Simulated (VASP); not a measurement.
# Li3ZrN2 in VASP: a series of runs

The runs below take Li3ZrN2 through single point, with PBE.

Everything below comes from runs of VASP 6.6.1. Logs are shortened: lines on timing, memory, paths and dates and some standing lists are left out, and cuts for length are marked.

## 1. The cell of the first run

It takes space group P6mm (No. 183, hexagonal). Conventional cell: a = 4.469 Å, b = 4.469 Å, c = 3.317 Å, α = 90.00°, β = 90.00°, γ = 120.00°. Within 2.8 Å of Li (site symmetry 2mm) lie 4 N at 2.10 Å and 4 Li at 2.23 Å and 4 Zr at 2.78 to 2.79 Å. Zr (site symmetry 6mm) has 6 N at 2.58 Å and 12 Li at 2.78 to 2.79 Å and 2 Zr at 3.32 Å within 3.4 Å. N (site symmetry 3m) has 6 Li at 2.10 Å and 3 N at 2.58 Å and 3 Zr at 2.58 Å within 2.8 Å.

## 2. Single point, PBE

File INCAR:

```
SYSTEM = Li3ZrN2
PREC = Accurate
ENCUT = 750
EDIFF = 1E-6
ISMEAR = 0
SIGMA = 0.15
LREAL = .FALSE.
LASPH = .TRUE.
NELM = 120
ALGO = Normal
ISIF = 2
LWAVE = .FALSE.
LCHARG = .FALSE.
GGA = PE
NBANDS = 24
GGA_COMPAT = .FALSE.
```

File KPOINTS:

```
Automatic mesh
0
G
  3 3 3
  0 0 0
```

File POSCAR:

```
Li3ZrN2
1.0
    4.4685981118     -0.0000000027      0.0000000000
   -2.2342990536      3.8699194854      0.0000000000
    0.0000000000      0.0000000000      3.3173762858
Li Zr N
3 1 2
Direct
    0.0000000000      0.5000000000      0.9456454590
    0.5000000000      0.0000000000      0.9456454590
    0.5000000000      0.5000000000      0.9456454590
    0.0000000000      0.0000000000      0.4439774171
    0.6666666667      0.3333333333      0.4445405580
    0.3333333333      0.6666666667      0.4445405580
```

Potentials or basis: VASP PAW PBE potentials, release 64 (Li_sv, Zr_sv, N).

Started as:

```sh
cat potpaw_PBE.64/Li_sv/POTCAR potpaw_PBE.64/Zr_sv/POTCAR potpaw_PBE.64/N/POTCAR > POTCAR
mpirun -np 1 vasp_std > vasp.out
```

OUTCAR:

```text
SYSTEM = Li3ZrN2
   PREC = Accurate
   ENCUT = 750
   EDIFF = 1E-6
   ISMEAR = 0
   LREAL = .FALSE.
   LASPH = .TRUE.
   NELM = 120
   ISIF = 2
   GGA = PE

 ion  position               nearest neighbor table
   1  0.000  0.500  0.946-   5 2.10   6 2.10   5 2.10   6 2.10   2 2.23   2 2.23   3 2.23   3 2.23
                             4 2.78   4 2.78   4 2.79   4 2.79
   2  0.500  0.000  0.946-   5 2.10   6 2.10   5 2.10   6 2.10   1 2.23   1 2.23   3 2.23   3 2.23
                             4 2.78   4 2.78   4 2.79   4 2.79
   3  0.500  0.500  0.946-   5 2.10   6 2.10   5 2.10   6 2.10   2 2.23   2 2.23   1 2.23   1 2.23
                             4 2.78   4 2.78   4 2.79   4 2.79
   4  0.000  0.000  0.444-   5 2.58   6 2.58   6 2.58   5 2.58   5 2.58   6 2.58   3 2.78   3 2.78
                             1 2.78   1 2.78   2 2.78   2 2.78   3 2.79   3 2.79   1 2.79   1 2.79
   5  0.667  0.333  0.445-   2 2.10   1 2.10   3 2.10   2 2.10   1 2.10   3 2.10   4 2.58   4 2.58
                             4 2.58
   6  0.333  0.667  0.445-   2 2.10   1 2.10   3 2.10   2 2.10   1 2.10   3 2.10   4 2.58   4 2.58
                             4 2.58

  LATTYP: Found a hexagonal cell.
 ALAT       =     4.4685981118
 C/A-ratio  =     0.7423751706

  Lattice vectors:

 A1 = (   4.4685981118,  -0.0000000027,   0.0000000000)
 A2 = (  -2.2342990536,   3.8699194854,   0.0000000000)
 A3 = (   0.0000000000,   0.0000000000,   3.3173762858)

Analysis of symmetry for initial positions (statically):
=====================================================================
 Subroutine PRICEL returns:
 Original cell was already a primitive cell.

 Routine SETGRP: Setting up the symmetry group for a
 hexagonal supercell.

 Subroutine GETGRP returns: Found 12 space group operations
 (whereof 12 operations were pure point group operations)
 out of a pool of 24 trial point group operations.

The static configuration has the point symmetry C_6v.

Analysis of symmetry for dynamics (positions and initial velocities):
=====================================================================
 Subroutine PRICEL returns:
 Original cell was already a primitive cell.

 Routine SETGRP: Setting up the symmetry group for a
 hexagonal supercell.

 Subroutine GETGRP returns: Found 12 space group operations
 (whereof 12 operations were pure point group operations)
 out of a pool of 24 trial point group operations.

The dynamic configuration has the point symmetry C_6v.

 Subroutine INISYM returns: Found 12 space group operations
 (whereof 12 operations are pure point group operations),
 and found     1 'primitive' translations

----------------------------------------------------------------------------------------

                                     Primitive cell

  volume of cell :      57.3678

  direct lattice vectors                    reciprocal lattice vectors
     4.468598112 -0.000000003  0.000000000     0.223783830  0.129201654  0.000000000
    -2.234299054  3.869919485  0.000000000     0.000000000  0.258403309  0.000000000
     0.000000000  0.000000000  3.317376286     0.000000000  0.000000000  0.301443042

  length of vectors
     4.468598112  4.468598112  3.317376286     0.258403309  0.258403309  0.301443042

  position of ions in fractional coordinates (direct lattice)
     0.000000000  0.500000000  0.945645459
     0.500000000  1.000000000  0.945645459
     0.500000000  0.500000000  0.945645459
     0.000000000  0.000000000  0.443977417
     0.666666667  0.333333333  0.444540558
     0.333333333  0.666666667  0.444540558

  ion indices of the primitive-cell ions
   primitive index   ion index
                 1           1
                 2           2
                 3           3
                 4           4
                 5           5
                 6           6

----------------------------------------------------------------------------------------

 KPOINTS: Automatic mesh

Automatic generation of k-mesh.
 Grid dimensions read from file:
 generate k-points for:    3    3    3

 Generating k-lattice:

  Cartesian coordinates                     Fractional coordinates (reciprocal lattice)
     0.074594610  0.043067218  0.000000000     0.333333333  0.000000000  0.000000000
     0.000000000  0.086134436  0.000000000    -0.000000000  0.333333333  0.000000000
     0.000000000  0.000000000  0.100481014     0.000000000  0.000000000  0.333333333

  Length of vectors
     0.086134436  0.086134436  0.100481014

  Shift w.r.t. Gamma in fractional coordinates (k-lattice)
     0.000000000  0.000000000  0.000000000

 Subroutine IBZKPT returns following result:
 ===========================================

 Found      6 irreducible k-points:

 Following reciprocal coordinates:
            Coordinates               Weight
  0.000000  0.000000  0.000000      1.000000
  0.333333  0.000000  0.000000      6.000000
  0.333333  0.333333  0.000000      2.000000
  0.000000  0.000000  0.333333      2.000000
  0.333333  0.000000  0.333333     12.000000
  0.333333  0.333333  0.333333      4.000000
   k-points           NKPTS =      6   k-points in BZ     NKDIM =      6   number of bands    NBANDS=     24
   number of dos      NEDOS =    301   number of ions     NIONS =      6
   total plane-waves  NPLWV =  48000
   dimension x,y,z NGX =    40 NGY =   40 NGZ =   30
   dimension x,y,z NGXF=    80 NGYF=   80 NGZF=   60
   ions per type =               3   1   2
   NGX,Y,Z   is equivalent  to a cutoff of  14.88, 14.88, 15.03 a.u.
   NGXF,Y,Z  is equivalent  to a cutoff of  29.76, 29.76, 30.07 a.u.
 SYSTEM =  Li3ZrN2
   PREC   = accura    normal or accurate (medium, high low for compatibility)
   ISTART =      0    job   : 0-new  1-cont  2-samecut
   ICHARG =      2    charge: 1-file 2-atom 10-const
   ISPIN  =      1    spin polarized calculation?
   LNONCOLLINEAR =      F non collinear calculations
   LSORBIT =      F    spin-orbit coupling
   LASPH  =      T    aspherical Exc in radial PAW
   ENCUT  =  750.0 eV  55.12 Ry    7.42 a.u.   9.98  9.98  7.41*2*pi/ulx,y,z
   NELM   =    120;   NELMIN=  2; NELMDL= -5     # of ELM steps
   EDIFF  = 0.1E-05   stopping-criterion for ELM
   LREAL  =      F    real-space projection
   EDIFFG = 0.1E-04   stopping-criterion for IOM
   NSW    =      0    number of steps for IOM
   IBRION =     -1    ionic relax: 0-MD 1-quasi-New 2-CG
   NFREE  =      0    steps in history (QN), initial steepest desc. (CG)
   ISIF   =      2    stress and relaxation
   ISYM   =      2    0-nonsym 1-usesym 2-fastsym
   POTIM  = 0.5000    time-step for ionic-motion
   TEBEG  =    0.0;   TEEND  =   0.0 temperature during run
   PSTRESS=    0.0 pullay stress
   NELECT =      31.0000    total number of electrons
   NUPDOWN=      -1.0000    fix difference up-down
   EMIN   =  10.00;   EMAX   =-10.00  energy-range for DOS
   EFERMI =   0.00;   METHOD = LEGACY
   ISMEAR =     0;   SIGMA  =   0.15  broadening in eV -4-tet -1-fermi 0-gaus
   EFERMI_NEDOS =   21; number of points for ismear=-14 and -15
   IALGO  =     38    algorithm
   IMIX   =      4    mixing-type and parameters
     AMIX     =   0.40;   BMIX     =  1.00
     AMIX_MAG =   1.60;   BMIX_MAG =  1.00
  volume/ion in A,a.u.               =       9.56        64.52
  Fermi-wavevector in a.u.,A,eV,Ry     =   1.333438  2.519832 24.191923  1.778056
  Thomas-Fermi vector in A             =   2.462296
   LORBIT       =      0    0 simple, 1 ext, 2 COOP (PROOUT), +10 PAW based schemes
   GGA     = PE    functional components
   LHFCALC =     F    Hartree Fock is set to
   AEXX    =    0.0000 exact exchange contribution
   IVDW    =     0    specifies the selected vdW correction
   LEPSILON=     F    determine dielectric tensor
   LRPA    =     F    only Hartree local field effects (RPA)
 non-spin polarized calculation
 Gauss-broadening in eV      SIGMA  =   0.15
  energy-cutoff  :      750.00
  volume of cell :       57.37
 maximum number of plane-waves:      2691
 NGX is ok and might be reduce to    40
   NGX = 19   NGY = 19   NGZ = 15

 number of electron      30.9999995 magnetization

 Free energy of the ion-electron system (eV)
  ---------------------------------------------------
  ext. energy  EPLUGINS =         0.00000000
  ---------------------------------------------------
  free energy    TOTEN  =       -31.41840817 eV

  energy without entropy =      -31.34987847  energy(sigma->0) =      -31.38414332

 E-fermi :   6.4445     XC(G=0): -11.1468

 val. band max:        6.3785939939   @ k =   0.0000   0.0000   0.0000
 cond. band min:       6.4579095326   @ k =   0.3333   0.0000   0.3333
 fundamental gap:      0.0793155387
 Fermi energy:         6.4445462266

 k-point     1 :       0.0000    0.0000    0.0000
  band No.  band energies     occupation
      1     -42.2921      2.00000
      2     -38.2866      2.00000
      3     -38.0675      2.00000
      4     -38.0675      2.00000
      5     -20.2626      2.00000
      6     -20.2626      2.00000
[... 16 lines left out ...]
     23      11.9755      0.00000
     24      13.1063      0.00000

 k-point     2 :       0.3333    0.0000    0.0000
  band No.  band energies     occupation
      1     -42.2897      2.00000
      2     -38.2426      2.00000
      3     -38.1148      2.00000
      4     -38.0679      2.00000
      5     -20.2944      2.00000
      6     -20.2677      2.00000
[... 16 lines left out ...]
     23      12.5692      0.00000
     24      13.6438      0.00000

 k-point     3 :       0.3333    0.3333    0.0000
  band No.  band energies     occupation
      1     -42.2886      2.00000
      2     -38.1800      2.00000
      3     -38.1800      2.00000
      4     -38.0672      2.00000
      5     -20.2903      2.00000
      6     -20.2903      2.00000
[... 16 lines left out ...]
     23      11.9784      0.00000
     24      15.5995      0.00000

 k-point     4 :       0.0000    0.0000    0.3333
  band No.  band energies     occupation
      1     -42.2661      2.00000
      2     -38.2854      2.00000
      3     -38.0649      2.00000
      4     -38.0649      2.00000
      5     -20.5334      2.00000
      6     -20.2286      2.00000
[... 16 lines left out ...]
     23      15.8028      0.00000
     24      15.9644      0.00000

 k-point     5 :       0.3333    0.0000    0.3333
  band No.  band energies     occupation
      1     -42.2648      2.00000
      2     -38.2393      2.00000
      3     -38.1120      2.00000
      4     -38.0653      2.00000
      5     -20.5352      2.00000
      6     -20.2663      2.00000
[... 16 lines left out ...]
     23      16.0550      0.00000
     24      16.4169      0.00000

 k-point     6 :       0.3333    0.3333    0.3333
  band No.  band energies     occupation
      1     -42.2641      2.00000
      2     -38.1759      2.00000
      3     -38.1759      2.00000
      4     -38.0655      2.00000
      5     -20.5361      2.00000
      6     -20.2622      2.00000
[... 16 lines left out ...]
     23      16.1813      0.00000
     24      16.1813      0.00000

------------------------ aborting loop because EDIFF is reached ----------------------------------------

  FORCE on cell =-STRESS in cart. coord.  units (eV):
  Direction    XX          YY          ZZ          XY          YZ          ZX
  --------------------------------------------------------------------------------------
  -------------------------------------------------------------------------------------
  Total       -0.0026072     -0.0026072     -0.2473038      0.0000000      0.0000000      0.0000000
  in kB       -0.0728131     -0.0728131     -6.9067460      0.0000000      0.0000000      0.0000000
  external PRESSURE =      -2.3507907 kB  Pullay stress =       0.0000000 kB

 VOLUME and BASIS-vectors are now :
 -----------------------------------------------------------------------------
  energy-cutoff  :      750.00
  volume of cell :       57.37
      direct lattice vectors                 reciprocal lattice vectors
     4.468598112 -0.000000003  0.000000000     0.223783830  0.129201654  0.000000000
    -2.234299054  3.869919485  0.000000000     0.000000000  0.258403309  0.000000000
     0.000000000  0.000000000  3.317376286     0.000000000  0.000000000  0.301443042

 POSITION                                       TOTAL-FORCE (eV/Angst)
 -----------------------------------------------------------------------------------
     -1.11715      1.93496      3.13706         0.000000     -0.000000     -0.023835
      2.23430     -0.00000      3.13706         0.000000      0.000000     -0.023835
      1.11715      1.93496      3.13706        -0.000000     -0.000000     -0.023835
      0.00000      0.00000      1.47284        -0.000000      0.000000      0.062708
      2.23430      1.28997      1.47471        -0.000000      0.000000      0.004399
      0.00000      2.57995      1.47471        -0.000000     -0.000000      0.004399
 -----------------------------------------------------------------------------------
    total drift:                               -0.000000     -0.000000     -0.000720

  FREE ENERGIE OF THE ION-ELECTRON SYSTEM (eV)
  ---------------------------------------------------
  free  energy   TOTEN  =       -31.4184081686 eV

  energy  without entropy=      -31.3498784723  energy(sigma->0) =      -31.38414332
```

Run time: 37 s. Hardware: 1 thread of Intel Xeon 8259CL, shared host; peak memory 0.21 GiB.

What came out:

```yaml
Free_energy: -31.4184 eV
Pressure: -0.2 GPa
Largest_force: 0.063 eV/Å
```

Forces on the atoms (eV/Å):
```
Li   0.000  0.000 -0.024
Li   0.000  0.000 -0.024
Li   0.000  0.000 -0.024
Zr   0.000  0.000  0.063
N    0.000  0.000  0.004
N    0.000  0.000  0.004
```

Caveat: the k points lie up to 0.63 Å⁻¹ apart.

(Continued in part 2 of 3.)
